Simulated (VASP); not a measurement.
# ZnPtC6N6 (Fm-3m) in VASP: single point with PBE

Aim: the single point of ZnPtC6N6 with PBE.

Program: VASP 6.6.1. These are calculated values, not measurements. Logs are shortened: lines on timing, memory, paths and dates and some standing lists are left out, and cuts for length are marked.

## Step 1: The cell of the first run

It takes space group Fm-3m (No. 225, cubic). Conventional cell: a = 10.519 Å, b = 10.519 Å, c = 10.519 Å, α = 90.00°, β = 90.00°, γ = 90.00°. Within 2.8 Å of Zn (site symmetry m-3m) lie 6 N at 2.10 Å. Pt (site symmetry m-3m) has 6 C at 2.00 Å within 2.7 Å. C (site symmetry 4mm) has 1 N at 1.16 Å within 1.6 Å. Within 1.6 Å of N (site symmetry 4mm) lie 1 C at 1.16 Å.

## Step 2: Single point, PBE

Input file INCAR:

```
SYSTEM = ZnPtC6N6
ALGO = Normal
EDIFF = 1E-6
ENCUT = 520
GGA = PE
ISIF = 2
ISMEAR = -1
LASPH = .True.
LCHARG = .False.
LREAL = .False.
LWAVE = .False.
NBANDS = 51
NELM = 80
PREC = Accurate
SIGMA = 0.05
```

Input file KPOINTS:

```
k-points
0
Gamma
  6 6 6
  0 0 0
```

Input file POSCAR:

```
ZnPtC6N6
1.0
    0.0000000000      5.2593000000      5.2593000000
    5.2593000000      0.0000000000      5.2593000000
    5.2593000000      5.2593000000      0.0000000000
Zn Pt C N
1 1 6 6
Direct
    0.5000000000      0.5000000000      0.5000000000
    0.0000000000      0.0000000000      0.0000000000
    0.1902532872      0.1902532872      0.8097467128
    0.8097467128      0.8097467128      0.1902532872
    0.8097467128      0.1902532872      0.1902532872
    0.1902532872      0.8097467128      0.8097467128
    0.1902532872      0.8097467128      0.1902532872
    0.8097467128      0.1902532872      0.8097467128
    0.3001421816      0.3001421816      0.6998578184
    0.6998578184      0.6998578184      0.3001421816
    0.6998578184      0.3001421816      0.3001421816
    0.3001421816      0.6998578184      0.6998578184
    0.3001421816      0.6998578184      0.3001421816
    0.6998578184      0.3001421816      0.6998578184
```

Potentials or basis: VASP PAW PBE potentials, release 64 (Zn, Pt, C, N).

The run is started by

```sh
$ cat potpaw_PBE.64/Zn/POTCAR potpaw_PBE.64/Pt/POTCAR potpaw_PBE.64/C/POTCAR potpaw_PBE.64/N/POTCAR > POTCAR
$ mpirun -np 1 vasp_std > vasp.out
```

OUTCAR:

```text
SYSTEM = ZnPtC6N6
   EDIFF = 1E-6
   ENCUT = 520
   GGA = PE
   ISIF = 2
   ISMEAR = -1
   LASPH = .True.
   LREAL = .False.
   NELM = 80
   PREC = Accurate

 ion  position               nearest neighbor table
   1  0.500  0.500  0.500-   9 2.10  10 2.10  11 2.10  12 2.10  13 2.10  14 2.10
   2  0.000  0.000  0.000-   3 2.00   4 2.00   5 2.00   6 2.00   7 2.00   8 2.00
   3  0.190  0.190  0.810-   9 1.16   2 2.00
   4  0.810  0.810  0.190-  10 1.16   2 2.00
   5  0.810  0.190  0.190-  11 1.16   2 2.00
   6  0.190  0.810  0.810-  12 1.16   2 2.00
   7  0.190  0.810  0.190-  13 1.16   2 2.00
   8  0.810  0.190  0.810-  14 1.16   2 2.00
   9  0.300  0.300  0.700-   3 1.16   1 2.10
  10  0.700  0.700  0.300-   4 1.16   1 2.10
  11  0.700  0.300  0.300-   5 1.16   1 2.10
  12  0.300  0.700  0.700-   6 1.16   1 2.10
  13  0.300  0.700  0.300-   7 1.16   1 2.10
  14  0.700  0.300  0.700-   8 1.16   1 2.10

  LATTYP: Found a face centered cubic cell.
 ALAT       =    10.5186000000

  Lattice vectors:

 A1 = (   0.0000000000,   5.2593000000,   5.2593000000)
 A2 = (   5.2593000000,   0.0000000000,   5.2593000000)
 A3 = (   5.2593000000,   5.2593000000,   0.0000000000)

Analysis of symmetry for initial positions (statically):
=====================================================================
 Subroutine PRICEL returns:
 Original cell was already a primitive cell.

 Routine SETGRP: Setting up the symmetry group for a
 face centered cubic supercell.

 Subroutine GETGRP returns: Found 48 space group operations
 (whereof 48 operations were pure point group operations)
 out of a pool of 48 trial point group operations.

The static configuration has the point symmetry O_h .

Analysis of symmetry for dynamics (positions and initial velocities):
=====================================================================
 Subroutine PRICEL returns:
 Original cell was already a primitive cell.

 Routine SETGRP: Setting up the symmetry group for a
 face centered cubic supercell.

 Subroutine GETGRP returns: Found 48 space group operations
 (whereof 48 operations were pure point group operations)
 out of a pool of 48 trial point group operations.

The dynamic configuration has the point symmetry O_h .

 Subroutine INISYM returns: Found 48 space group operations
 (whereof 48 operations are pure point group operations),
 and found     1 'primitive' translations

----------------------------------------------------------------------------------------

                                     Primitive cell

  volume of cell :     290.9470

  direct lattice vectors                    reciprocal lattice vectors
     0.000000000  5.259300000  5.259300000    -0.095069686  0.095069686  0.095069686
     5.259300000  0.000000000  5.259300000     0.095069686 -0.095069686  0.095069686
     5.259300000  5.259300000  0.000000000     0.095069686  0.095069686 -0.095069686

  length of vectors
     7.437773389  7.437773389  7.437773389     0.164665527  0.164665527  0.164665527

  position of ions in fractional coordinates (direct lattice)
     0.500000000  0.500000000  0.500000000
     0.000000000  0.000000000  0.000000000
     0.190253287  0.190253287  0.809746713
     0.809746713  0.809746713  0.190253287
     0.809746713  0.190253287  0.190253287
     0.190253287  0.809746713  0.809746713
     0.190253287  0.809746713  0.190253287
     0.809746713  0.190253287  0.809746713
     0.300142182  0.300142182  0.699857818
     0.699857818  0.699857818  0.300142182
     0.699857818  0.300142182  0.300142182
     0.300142182  0.699857818  0.699857818
     0.300142182  0.699857818  0.300142182
     0.699857818  0.300142182  0.699857818

  ion indices of the primitive-cell ions
   primitive index   ion index
                 1           1
                 2           2
                 3           3
                 4           4
                 5           5
                 6           6
                 7           7
                 8           8
                 9           9
                10          10
                11          11
                12          12
                13          13
                14          14

----------------------------------------------------------------------------------------

 KPOINTS: k-points

Automatic generation of k-mesh.
 Grid dimensions read from file:
 generate k-points for:    6    6    6

 Generating k-lattice:

  Cartesian coordinates                     Fractional coordinates (reciprocal lattice)
    -0.015844948  0.015844948  0.015844948     0.166666667  0.000000000  0.000000000
     0.015844948 -0.015844948  0.015844948     0.000000000  0.166666667  0.000000000
     0.015844948  0.015844948 -0.015844948     0.000000000  0.000000000  0.166666667

  Length of vectors
     0.027444254  0.027444254  0.027444254

  Shift w.r.t. Gamma in fractional coordinates (k-lattice)
     0.000000000  0.000000000  0.000000000

 Subroutine IBZKPT returns following result:
 ===========================================

 Found     16 irreducible k-points:

 Following reciprocal coordinates:
            Coordinates               Weight
  0.000000  0.000000  0.000000      1.000000
  0.166667  0.000000  0.000000      8.000000
  0.333333  0.000000  0.000000      8.000000
  0.500000  0.000000  0.000000      4.000000
  0.166667  0.166667  0.000000      6.000000
  0.333333  0.166667  0.000000     24.000000
[... 8 lines left out ...]
 -0.333333  0.333333  0.166667     24.000000
 -0.333333  0.500000  0.166667     12.000000
   k-points           NKPTS =     16   k-points in BZ     NKDIM =     16   number of bands    NBANDS=     51
   number of dos      NEDOS =    301   number of ions     NIONS =     14
   total plane-waves  NPLWV = 175616
   dimension x,y,z NGX =    56 NGY =   56 NGZ =   56
   dimension x,y,z NGXF=   112 NGYF=  112 NGZF=  112
   ions per type =               1   1   6   6
   NGX,Y,Z   is equivalent  to a cutoff of  12.52, 12.52, 12.52 a.u.
   NGXF,Y,Z  is equivalent  to a cutoff of  25.03, 25.03, 25.03 a.u.
 SYSTEM =  ZnPtC6N6
   PREC   = accura    normal or accurate (medium, high low for compatibility)
   ISTART =      0    job   : 0-new  1-cont  2-samecut
   ICHARG =      2    charge: 1-file 2-atom 10-const
   ISPIN  =      1    spin polarized calculation?
   LNONCOLLINEAR =      F non collinear calculations
   LSORBIT =      F    spin-orbit coupling
   LASPH  =      T    aspherical Exc in radial PAW
   ENCUT  =  520.0 eV  38.22 Ry    6.18 a.u.  13.83 13.83 13.83*2*pi/ulx,y,z
   NELM   =     80;   NELMIN=  2; NELMDL= -5     # of ELM steps
   EDIFF  = 0.1E-05   stopping-criterion for ELM
   LREAL  =      F    real-space projection
   EDIFFG = 0.1E-04   stopping-criterion for IOM
   NSW    =      0    number of steps for IOM
   IBRION =     -1    ionic relax: 0-MD 1-quasi-New 2-CG
   NFREE  =      0    steps in history (QN), initial steepest desc. (CG)
   ISIF   =      2    stress and relaxation
   ISYM   =      2    0-nonsym 1-usesym 2-fastsym
   POTIM  = 0.5000    time-step for ionic-motion
   TEBEG  =    0.0;   TEEND  =   0.0 temperature during run
   PSTRESS=    0.0 pullay stress
   NELECT =      76.0000    total number of electrons
   NUPDOWN=      -1.0000    fix difference up-down
   EMIN   =  10.00;   EMAX   =-10.00  energy-range for DOS
   EFERMI =   0.00;   METHOD = LEGACY
   ISMEAR =    -1;   SIGMA  =   0.05  broadening in eV -4-tet -1-fermi 0-gaus
   EFERMI_NEDOS =   21; number of points for ismear=-14 and -15
   IALGO  =     38    algorithm
   IMIX   =      4    mixing-type and parameters
     AMIX     =   0.40;   BMIX     =  1.00
     AMIX_MAG =   1.60;   BMIX_MAG =  1.00
  volume/ion in A,a.u.               =      20.78       140.24
  Fermi-wavevector in a.u.,A,eV,Ry     =   1.046505  1.977608 14.900737  1.095173
  Thomas-Fermi vector in A             =   2.181346
   LORBIT       =      0    0 simple, 1 ext, 2 COOP (PROOUT), +10 PAW based schemes
   GGA     = PE    functional components
   LHFCALC =     F    Hartree Fock is set to
   AEXX    =    0.0000 exact exchange contribution
   IVDW    =     0    specifies the selected vdW correction
   LEPSILON=     F    determine dielectric tensor
   LRPA    =     F    only Hartree local field effects (RPA)
 non-spin polarized calculation
  energy-cutoff  :      520.00
  volume of cell :      290.95
 maximum number of plane-waves:      7880
   NGX = 27   NGY = 27   NGZ = 27

 number of electron      76.0000000 magnetization

 Free energy of the ion-electron system (eV)
  ---------------------------------------------------
  ext. energy  EPLUGINS =         0.00000000
  ---------------------------------------------------
  free energy    TOTEN  =      -108.14261572 eV

  energy without entropy =     -108.14261572  energy(sigma->0) =     -108.14261572

 E-fermi :  -2.0811     XC(G=0):  -6.8017

 val. band max:       -3.2962502441   @ k =   0.5000   0.0000   0.0000
 cond. band min:       1.6885470058   @ k =   0.5000   0.5000   0.0000
 fundamental gap:      4.9847972499
 Fermi energy:        -2.0810626406

 k-point     1 :       0.0000    0.0000    0.0000
  band No.  band energies     occupation
      1     -19.1837      2.00000
      2     -18.9560      2.00000
      3     -18.9560      2.00000
      4     -18.9560      2.00000
      5     -18.8980      2.00000
      6     -18.8980      2.00000
[... 42 lines left out ...]
     49       3.6982      0.00000
     50       3.6982      0.00000

 k-point     2 :       0.1667    0.0000    0.0000
  band No.  band energies     occupation
      1     -19.1696      2.00000
      2     -18.9719      2.00000
      3     -18.9533      2.00000
      4     -18.9533      2.00000
      5     -18.9008      2.00000
      6     -18.9008      2.00000
[... 42 lines left out ...]
     49       3.6977      0.00000
     50       3.7769      0.00000

 k-point     3 :       0.3333    0.0000    0.0000
  band No.  band energies     occupation
      1     -19.1306      2.00000
      2     -19.0142      2.00000
      3     -18.9466      2.00000
      4     -18.9466      2.00000
      5     -18.9078      2.00000
      6     -18.9078      2.00000
[... 42 lines left out ...]
     49       3.9681      0.00000
     50       4.0605      0.00000

 k-point     4 :       0.5000    0.0000    0.0000
  band No.  band energies     occupation
      1     -19.0874      2.00000
      2     -19.0591      2.00000
      3     -18.9420      2.00000
      4     -18.9420      2.00000
      5     -18.9123      2.00000
      6     -18.9123      2.00000
[... 572 lines left out ...]
     49       3.8965      0.00000
     50       4.4763      0.00000

 k-point    15 :      -0.3333    0.3333    0.1667
  band No.  band energies     occupation
      1     -19.0801      2.00000
      2     -19.0417      2.00000
      3     -18.9542      2.00000
      4     -18.9522      2.00000
      5     -18.9209      2.00000
      6     -18.9079      2.00000
[... 42 lines left out ...]
     49       3.9117      0.00000
     50       4.3088      0.00000

 k-point    16 :      -0.3333    0.5000    0.1667
  band No.  band energies     occupation
      1     -19.0847      2.00000
      2     -19.0230      2.00000
      3     -18.9585      2.00000
      4     -18.9578      2.00000
      5     -18.9308      2.00000
      6     -18.9030      2.00000
[... 42 lines left out ...]
     49       3.8984      0.00000
     50       4.1890      0.00000
 [bands above 50 left out]

------------------------ aborting loop because EDIFF is reached ----------------------------------------

  FORCE on cell =-STRESS in cart. coord.  units (eV):
  Direction    XX          YY          ZZ          XY          YZ          ZX
  --------------------------------------------------------------------------------------
  -------------------------------------------------------------------------------------
  Total        4.8257143      4.8257143      4.8257143      0.0000000     -0.0000000      0.0000000
  in kB       26.5740877     26.5740877     26.5740877      0.0000000     -0.0000000      0.0000000
  external PRESSURE =      26.5740877 kB  Pullay stress =       0.0000000 kB

 VOLUME and BASIS-vectors are now :
 -----------------------------------------------------------------------------
  energy-cutoff  :      520.00
  volume of cell :      290.95
      direct lattice vectors                 reciprocal lattice vectors
     0.000000000  5.259300000  5.259300000    -0.095069686  0.095069686  0.095069686
     5.259300000  0.000000000  5.259300000     0.095069686 -0.095069686  0.095069686
     5.259300000  5.259300000  0.000000000     0.095069686  0.095069686 -0.095069686

 POSITION                                       TOTAL-FORCE (eV/Angst)
 -----------------------------------------------------------------------------------
      5.25930      5.25930      5.25930        -0.000000      0.000000      0.000000
      0.00000      0.00000      0.00000        -0.000000      0.000000      0.000000
      5.25930      5.25930      2.00120        -0.000000      0.000000     -0.491559
      5.25930      5.25930      8.51740        -0.000000      0.000000      0.491559
      2.00120      5.25930      5.25930        -0.491559      0.000000      0.000000
      8.51740      5.25930      5.25930         0.491559      0.000000      0.000000
      5.25930      2.00120      5.25930        -0.000000     -0.491559      0.000000
      5.25930      8.51740      5.25930        -0.000000      0.491559      0.000000
      5.25930      5.25930      3.15708        -0.000000      0.000000      0.440049
      5.25930      5.25930      7.36152        -0.000000      0.000000     -0.440049
      3.15708      5.25930      5.25930         0.440049      0.000000      0.000000
      7.36152      5.25930      5.25930        -0.440049      0.000000      0.000000
      5.25930      3.15708      5.25930        -0.000000      0.440049      0.000000
      5.25930      7.36152      5.25930        -0.000000     -0.440049      0.000000
 -----------------------------------------------------------------------------------
    total drift:                                0.000000      0.000000      0.000000

  FREE ENERGIE OF THE ION-ELECTRON SYSTEM (eV)
  ---------------------------------------------------
  free  energy   TOTEN  =      -108.1426157236 eV

  energy  without entropy=     -108.1426157236  energy(sigma->0) =     -108.14261572
```

Wall time 5.9 min (1 thread of Intel Xeon Platinum 8259CL at 2.50GHz (Skylake/Cascade Lake), shared host); peak memory 0.58 GiB.

Results:

* Free energy: -108.1426 eV
* Pressure: 2.7 GPa
* Largest force: 0.492 eV/Å
* Band gap on the k mesh: 4.98 eV (least direct gap 5.14 eV)

Forces on the atoms (eV/Å):
```
Zn   0.000  0.000  0.000
Pt   0.000  0.000  0.000
C    0.000  0.000 -0.492
C    0.000  0.000  0.492
C   -0.492  0.000  0.000
C    0.492  0.000  0.000
C    0.000 -0.492  0.000
C    0.000  0.492  0.000
N    0.000  0.000  0.440
N    0.000  0.000 -0.440
N    0.440  0.000  0.000
N   -0.440  0.000  0.000
N    0.000  0.440  0.000
N    0.000 -0.440  0.000
```

Levels at points of the mesh, in eV from the valence-band top:
```
           k point  band 36  band 37  band 38  band 39  band 40  band 41
(0.00, 0.00, 0.00)    -1.01    -0.43    -0.43     5.29     5.29     6.14
(0.50, 0.00, 0.00)    -0.85     0.00     0.00     5.16     5.16     5.86
(0.50, 0.50, 0.00)    -0.61    -0.43    -0.30     4.98     5.34     6.02
```

Caveat: spin-orbit coupling is left out, which moves the levels of the heavy elements.
